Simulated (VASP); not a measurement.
# MnO2 (P-3m1) in VASP: a series of runs

Runs on MnO2. Level: LDA. Tasks: single point.

Everything below comes from runs of VASP 6.6.1. Logs are shortened: lines on timing, memory, paths and dates and some standing lists are left out, and cuts for length are marked.

## 1. The cell of the first run

It takes space group P-3m1 (No. 164, trigonal). The conventional cell has a = 2.536 Å, b = 2.536 Å, c = 4.086 Å, α = 90.00°, β = 90.00°, γ = 120.00°. Within 2.2 Å of Mn (site symmetry -3m) lie 6 O at 1.69 Å. O (site symmetry 3m) has 3 Mn at 1.69 Å and 3 O at 2.23 Å within 2.3 Å.

## 2. Single point, LDA (7.59 Å³/atom)

INCAR reads:

```
PREC = Accurate
ENCUT = 520
EDIFF = 1E-6
ISMEAR = -1
SIGMA = 0.03
LREAL = F
LASPH = T
NELM = 60
ALGO = Normal
ISIF = 2
LWAVE = F
LCHARG = F
NBANDS = 20
```

KPOINTS reads:

```
regular mesh
0
Gamma
  11 11 6
```

POSCAR reads:

```
MnO2
1.0
    2.5363671977      0.0000000000      0.0000000000
   -1.2681835988      2.1965584265      0.0000000000
    0.0000000000      0.0000000000      4.0855784404
Mn O
1 2
Direct
    0.0000000000      0.0000000000      0.5000000000
    0.6666666667      0.3333333333      0.2937074300
    0.3333333333      0.6666666667      0.7062925700
```

Potentials or basis: VASP PAW LDA potentials, release 64 (Mn_pv, O).

Launch:

```bash
$ cat potpaw_LDA.64/Mn_pv/POTCAR potpaw_LDA.64/O/POTCAR > POTCAR
$ mpirun -np 1 vasp_std > vasp.out
```

OUTCAR:

```text
PREC = Accurate
   ENCUT = 520
   EDIFF = 1E-6
   ISMEAR = -1
   LREAL = F
   LASPH = T
   NELM = 60
   ISIF = 2

 ion  position               nearest neighbor table
   1  0.000  0.000  0.500-   2 1.69   3 1.69   3 1.69   2 1.69   2 1.69   3 1.69
   2  0.667  0.333  0.294-   1 1.69   1 1.69   1 1.69
   3  0.333  0.667  0.706-   1 1.69   1 1.69   1 1.69

  LATTYP: Found a hexagonal cell.
 ALAT       =     2.5363671977
 C/A-ratio  =     1.6107992739

  Lattice vectors:

 A1 = (   2.5363671977,   0.0000000000,   0.0000000000)
 A2 = (  -1.2681835988,   2.1965584265,   0.0000000000)
 A3 = (   0.0000000000,   0.0000000000,   4.0855784404)

Analysis of symmetry for initial positions (statically):
=====================================================================
 Subroutine PRICEL returns:
 Original cell was already a primitive cell.

 Routine SETGRP: Setting up the symmetry group for a
 hexagonal supercell.

 Subroutine GETGRP returns: Found 12 space group operations
 (whereof 12 operations were pure point group operations)
 out of a pool of 24 trial point group operations.

The static configuration has the point symmetry D_3d.

Analysis of symmetry for dynamics (positions and initial velocities):
=====================================================================
 Subroutine PRICEL returns:
 Original cell was already a primitive cell.

 Routine SETGRP: Setting up the symmetry group for a
 hexagonal supercell.

 Subroutine GETGRP returns: Found 12 space group operations
 (whereof 12 operations were pure point group operations)
 out of a pool of 24 trial point group operations.

The dynamic configuration has the point symmetry D_3d.

 Subroutine INISYM returns: Found 12 space group operations
 (whereof 12 operations are pure point group operations),
 and found     1 'primitive' translations

----------------------------------------------------------------------------------------

                                     Primitive cell

  volume of cell :      22.7619

  direct lattice vectors                    reciprocal lattice vectors
     2.536367198  0.000000000  0.000000000     0.394264679  0.227628819  0.000000000
[... 82 lines left out ...]
   ISPIN  =      1    spin polarized calculation?
   LNONCOLLINEAR =      F non collinear calculations
   LSORBIT =      F    spin-orbit coupling
   LASPH  =      T    aspherical Exc in radial PAW
   ENCUT  =  520.0 eV  38.22 Ry    6.18 a.u.   4.72  4.72  7.60*2*pi/ulx,y,z
   NELM   =     60;   NELMIN=  2; NELMDL= -5     # of ELM steps
   EDIFF  = 0.1E-05   stopping-criterion for ELM
   LREAL  =      F    real-space projection
   EDIFFG = 0.1E-04   stopping-criterion for IOM
   NSW    =      0    number of steps for IOM
   IBRION =     -1    ionic relax: 0-MD 1-quasi-New 2-CG
   NFREE  =      0    steps in history (QN), initial steepest desc. (CG)
   ISIF   =      2    stress and relaxation
   ISYM   =      2    0-nonsym 1-usesym 2-fastsym
   POTIM  = 0.5000    time-step for ionic-motion
   TEBEG  =    0.0;   TEEND  =   0.0 temperature during run
   PSTRESS=    0.0 pullay stress
   NELECT =      25.0000    total number of electrons
   NUPDOWN=      -1.0000    fix difference up-down
   EMIN   =  10.00;   EMAX   =-10.00  energy-range for DOS
   EFERMI =   0.00;   METHOD = LEGACY
   ISMEAR =    -1;   SIGMA  =   0.03  broadening in eV -4-tet -1-fermi 0-gaus
   EFERMI_NEDOS =   21; number of points for ismear=-14 and -15
   IALGO  =     38    algorithm
   IMIX   =      4    mixing-type and parameters
     AMIX     =   0.40;   BMIX     =  1.00
     AMIX_MAG =   1.60;   BMIX_MAG =  1.00
  volume/ion in A,a.u.               =       7.59        51.20
  Fermi-wavevector in a.u.,A,eV,Ry     =   1.689087  3.191912 38.817624  2.853015
  Thomas-Fermi vector in A             =   2.771277
   LORBIT       =      0    0 simple, 1 ext, 2 COOP (PROOUT), +10 PAW based schemes
   GGA     = CA    functional components
   LHFCALC =     F    Hartree Fock is set to
   AEXX    =    0.0000 exact exchange contribution
   IVDW    =     0    specifies the selected vdW correction
   LEPSILON=     F    determine dielectric tensor
   LRPA    =     F    only Hartree local field effects (RPA)
 non-spin polarized calculation
  energy-cutoff  :      520.00
  volume of cell :       22.76
 maximum number of plane-waves:       640
 NGX is ok and might be reduce to    20
   NGX =  9   NGY =  9   NGZ = 15

 number of electron      25.0000013 magnetization

 Free energy of the ion-electron system (eV)
  ---------------------------------------------------
  ext. energy  EPLUGINS =         0.00000000
  ---------------------------------------------------
  free energy    TOTEN  =       -23.25068539 eV

  energy without entropy =      -23.23945375  energy(sigma->0) =      -23.24506957

 E-fermi :   8.0348     XC(G=0): -13.4587

 val. band max:        8.0346762883   @ k =   0.2727   0.1818   0.1667
 cond. band min:       8.0402168260   @ k =   0.3636   0.1818   0.1667
 fundamental gap:      0.0055405377
 Fermi energy:         8.0348242069

 k-point     1 :       0.0000    0.0000    0.0000
  band No.  band energies     occupation
      1     -40.9070      2.00000
      2     -40.9070      2.00000
      3     -40.7967      2.00000
      4     -15.0243      2.00000
      5     -10.7708      2.00000
      6      -1.5204      2.00000
[... 541 lines left out ...]
     19      24.9405      0.00000
     20      26.7456      0.00000

 [... further k-points ...]

------------------------ aborting loop because EDIFF is reached ----------------------------------------

  FORCE on cell =-STRESS in cart. coord.  units (eV):
  Direction    XX          YY          ZZ          XY          YZ          ZX
  --------------------------------------------------------------------------------------
  -------------------------------------------------------------------------------------
  Total       20.2877238     20.2877238     13.3862211      0.0000000      0.0000000     -0.0000000
  in kB     1428.0238669   1428.0238669    942.2369594      0.0000000      0.0000000     -0.0000000
  external PRESSURE =    1266.0948977 kB  Pullay stress =       0.0000000 kB

 VOLUME and BASIS-vectors are now :
 -----------------------------------------------------------------------------
  energy-cutoff  :      520.00
  volume of cell :       22.76
      direct lattice vectors                 reciprocal lattice vectors
     2.536367198  0.000000000  0.000000000     0.394264679  0.227628819  0.000000000
    -1.268183599  2.196558427  0.000000000     0.000000000  0.455257638  0.000000000
     0.000000000  0.000000000  4.085578440     0.000000000  0.000000000  0.244763383

 POSITION                                       TOTAL-FORCE (eV/Angst)
 -----------------------------------------------------------------------------------
      0.00000      0.00000      2.04279        -0.000000      0.000000     -0.000000
      1.26818      0.73219      1.19996        -0.000000      0.000000     -7.747921
     -0.00000      1.46437      2.88561         0.000000      0.000000      7.747921
 -----------------------------------------------------------------------------------
    total drift:                                0.000000     -0.000000      0.000000

  FREE ENERGIE OF THE ION-ELECTRON SYSTEM (eV)
  ---------------------------------------------------
  free  energy   TOTEN  =       -23.2506853866 eV

  energy  without entropy=      -23.2394537514  energy(sigma->0) =      -23.24506957
```

OSZICAR:

```text
N       E                     dE             d eps       ncg     rms          rms(c)
DAV:   1     0.253711144765E+03    0.25371E+03   -0.15006E+04  3392   0.157E+03
DAV:   2    -0.150336389650E+02   -0.26874E+03   -0.25563E+03  3488   0.427E+02
DAV:   3    -0.298956117898E+02   -0.14862E+02   -0.14733E+02  3808   0.111E+02
DAV:   4    -0.300303089439E+02   -0.13470E+00   -0.13464E+00  3628   0.112E+01
DAV:   5    -0.300314349313E+02   -0.11260E-02   -0.11260E-02  3908   0.103E+00    0.557E+01
DAV:   6    -0.278876666978E+02    0.21438E+01   -0.79359E+01  4080   0.102E+02    0.267E+01
DAV:   7    -0.248465734144E+02    0.30411E+01   -0.71925E+01  3828   0.101E+02    0.247E+01
DAV:   8    -0.232479315850E+02    0.15986E+01   -0.45412E+00  4260   0.286E+01    0.132E+00
DAV:   9    -0.232528898281E+02   -0.49582E-02   -0.26814E-01  3756   0.457E+00    0.769E-01
DAV:  10    -0.232516327596E+02    0.12571E-02   -0.16065E-02  3868   0.138E+00    0.523E-01
DAV:  11    -0.232507639596E+02    0.86880E-03   -0.39593E-03  3548   0.873E-01    0.737E-02
DAV:  12    -0.232507012904E+02    0.62669E-04   -0.18942E-04  3940   0.130E-01    0.781E-02
DAV:  13    -0.232506887453E+02    0.12545E-04   -0.14068E-04  3996   0.147E-01    0.262E-02
DAV:  14    -0.232506853101E+02    0.34352E-05   -0.19665E-05  3652   0.584E-02    0.186E-03
DAV:  15    -0.232506853866E+02   -0.76554E-07   -0.44495E-07  1900   0.629E-03
   1 F= -.23250685E+02 E0= -.23245070E+02  d E =-.112316E-01
```

Run time: 27 s. Hardware: 1 thread of AMD EPYC 7R13 (Zen 3), shared host; peak memory 0.12 GiB.

What came out:

| Quantity | Value |
| --- | --- |
| Free energy | -23.2507 eV |
| Pressure | 126.6 GPa |
| Largest force | 7.748 eV/Å |
| Band gap on the k mesh | zero (an odd number of electrons rules out a gap without spin polarisation) |

Forces on the atoms (eV/Å):
```
Mn   0.000  0.000  0.000
O    0.000  0.000 -7.748
O    0.000  0.000  7.748
```

Stress tensor (GPa, compression positive):
```
142.80   0.00   0.00
  0.00 142.80   0.00
  0.00   0.00  94.22
```

Levels at points of the mesh, in eV from the Fermi level:
```csv
k point,band 9,band 10,band 11,band 12,band 13,band 14,band 15,band 16,band 17,band 18
"(0.00, 0.00, 0.00)",-2.79,-2.63,-2.63,-1.57,-1.57,1.31,5.05,5.05,9.32,11.92
"(0.00, 0.00, 0.50)",-5.01,-2.71,-2.71,-1.59,-1.59,1.89,5.17,5.17,11.01,13.42
```

Caveat: the cell stands under pressure; an odd number of electrons without spin polarisation forces a metal; a magnetic or distorted state may lie lower; the run has no spin polarisation; semilocal functionals often make such compounds metallic where correlation or magnetic order opens a gap, which also shifts bond lengths.

## 3. Single point, LDA (8.24 Å³/atom)

This run uses another cell than the first one, of 8.24 Å³/atom.

INCAR reads:

```
SYSTEM = MnO2
PREC     = Accurate       ! precision mode
ENCUT    = 520            ! plane-wave cutoff, eV
EDIFF    = 1E-6           ! SCF threshold, eV
ISMEAR   = -1             ! smearing method
SIGMA    = 0.03           ! smearing width, eV
LREAL    = .False.        ! projectors in reciprocal space
LASPH    = .True.         ! aspherical terms in the spheres
NELM     = 100            ! most SCF steps
ALGO     = Normal         ! electronic algorithm
ISIF     = 2              ! what is computed and relaxed
LWAVE    = .False.        ! write WAVECAR
LCHARG   = .True.         ! write CHGCAR
LELF     = .True.         ! ELF
LVHAR    = .True.       
NBANDS   = 20             ! bands
```

KPOINTS reads:

```
regular mesh
0
Gamma
  11 11 6
  0 0 0
```

POSCAR reads:

```
MnO2
1.0
    2.6068576215      0.0000000000      0.0000000000
   -1.3034288108      2.2576049243      0.0000000000
    0.0000000000      0.0000000000      4.1991243640
Mn O
1 2
Direct
    0.0000000000      0.0000000000      0.5000000000
    0.6666666667      0.3333333333      0.2937074300
    0.3333333333      0.6666666667      0.7062925700
```

Potentials or basis: VASP PAW LDA potentials, release 64 (Mn_pv, O).

Launch:

```bash
$ cat potpaw_LDA.64/Mn_pv/POTCAR potpaw_LDA.64/O/POTCAR > POTCAR
$ mpirun -np 1 vasp_std > vasp.out
```

Wall time 27 s (1 thread of AMD EPYC 7R13 (Zen 3), shared host); peak memory 0.12 GiB.

The run converged. Its results:

* Free energy: -24.4565 eV
* Pressure: 74.0 GPa
* Largest force: 4.989 eV/Å
* Band gap on the k mesh: zero (an odd number of electrons rules out a gap without spin polarisation)

Forces on the atoms (eV/Å):
```
Mn   0.000  0.000  0.000
O    0.000  0.000 -4.989
O    0.000  0.000  4.989
```

Stress tensor (GPa, compression positive):
```
82.83  0.00  0.00
 0.00 82.83  0.00
 0.00  0.00 56.48
```

Levels at points of the mesh, in eV from the Fermi level:
| k point | band 11 | band 12 | band 13 | band 14 | band 15 | band 16 |
| --- | --- | --- | --- | --- | --- | --- |
| (0.00, 0.00, 0.00) | -2.43 | -1.37 | -1.37 | 1.20 | 4.58 | 4.58 |
| (0.00, 0.00, 0.50) | -2.50 | -1.38 | -1.38 | 1.66 | 4.68 | 4.68 |

Caveat: the cell stands under pressure; an odd number of electrons without spin polarisation forces a metal; a magnetic or distorted state may lie lower; the run has no spin polarisation; semilocal functionals often make such compounds metallic where correlation or magnetic order opens a gap, which also shifts bond lengths. With open d or f shells a metallic result of LDA can be an artefact of self-interaction; +U or a hybrid may open a gap.
